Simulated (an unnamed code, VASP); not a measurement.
## CoO in VASP and in the unnamed code

File INCAR:

```
SYSTEM = CoO
ALGO = Normal ; EDIFF = 1E-6
ENCUT = 520 ; GGA = PE
ISIF = 2 ; ISMEAR = 0
ISPIN = 2 ; LASPH = .TRUE.
LCHARG = .FALSE. ; LDAU = .TRUE.
LDAUJ = 0 0 ; LDAUL = 2 -1
LDAUPRINT = 1 ; LDAUTYPE = 2
LDAUU = 3.32 0 ; LMAXMIX = 4
LORBIT = 11 ; LREAL = .FALSE.
LWAVE = .FALSE. ; MAGMOM = 2.6 0.23
NBANDS = 18 ; NELM = 150
PREC = Accurate ; SIGMA = 0.05
```

The input KPOINTS:

```
k-points
0
G
  12 12 12
  0 0 0
```

POSCAR

```
CoO
1.0
    1.4747370529      0.8514398345      2.3901185036
   -1.4747370529      0.8514398345      2.3901185036
    0.0000000000     -1.7028796690      2.3901185036
Co O
1 1
Direct
    0.0000000000      0.0000000000      0.0000000000
    0.5000000000      0.5000000000      0.5000000000
```

Input for the unnamed code:

```yaml
crystal:
  lattice:
    - [1.4747370529, 0.8514398345, 2.3901185036]
    - [-1.4747370529, 0.8514398345, 2.3901185036]
    - [0.0, -1.702879669, 2.3901185036]
  atoms:
    - { symbol: Co, position: [0.0, 0.0, 0.0], spin: 2.6 }
    - { symbol: O, position: [0.5, 0.5, 0.5], spin: 0.23 }
magnetization:
  spin_polarized: true
basis:
  ecutwfc: 420
  fft_grid_basis: typed
kpoints:
  mp_grid: { grid: [12, 12, 12] }
hamiltonian:
  xc: pbe
  hubbard: { sites: [{ species: Co, l: d, u_eff: 3.32 }] }
scf:
  occupations: { method: gaussian, width: 0.05 }
output:
  forces: true
  stress: true
  eigenvalues: true
  bader: true
  write_density: true
  volumetric_format: npy
  populations: true
  elf: true
```

Alike in both runs: task single point; functional PBE; k mesh 12 × 12 × 12; occupations gaussian, width 0.05 eV; collinear spin; Hubbard terms Co d U = 3.32 eV.

|  | VASP | unnamed code |
| --- | --- | --- |
| version | VASP 6.6.1 | unnamed code |
| potentials or method | VASP PAW PBE potentials, release 64 (Co, O) | scalar-relativistic, plane waves, PAW |
| plane-wave cutoff (eV) | 520 | 420 |
| valence electrons in the cell | 15 | 23 |

```csv
,VASP,unnamed code,unnamed code less VASP
pressure (GPa),15.1,25.6,+10.49
"traceless stress, the component that is largest in VASP (GPa)",-1.35,-0.60,+0.748
net moment per atom (μB),1.50,1.50,0.000
size of the moment on the site where the two differ most (μB),2.72,2.57,-0.148
```

Site moments also hang on the region over which each program counts them. The programs project onto different local orbitals, so the same U acts differently, and such runs can settle in different states. VASP's potentials hold 15 valence electrons a cell and the unnamed code's 23, so a difference there can come from the potentials and not from the codes. The unnamed code's warnings: negative dielectric reading.

How long it took:

- unnamed code: 74 s of wall time on 2 threads of an Intel Xeon Platinum 8259CL (Skylake/Cascade Lake), started by `dft run input.yaml --threads 2 --pin off --max-ram 4096MiB --backend cpu --events-out ev --progress --plain --runs-dir out`.

Each run was timed once on a host shared with other jobs, which can slow it. A run may also have computed things that aren't shown. The unnamed code was a development build. These times show the scale of the cost.
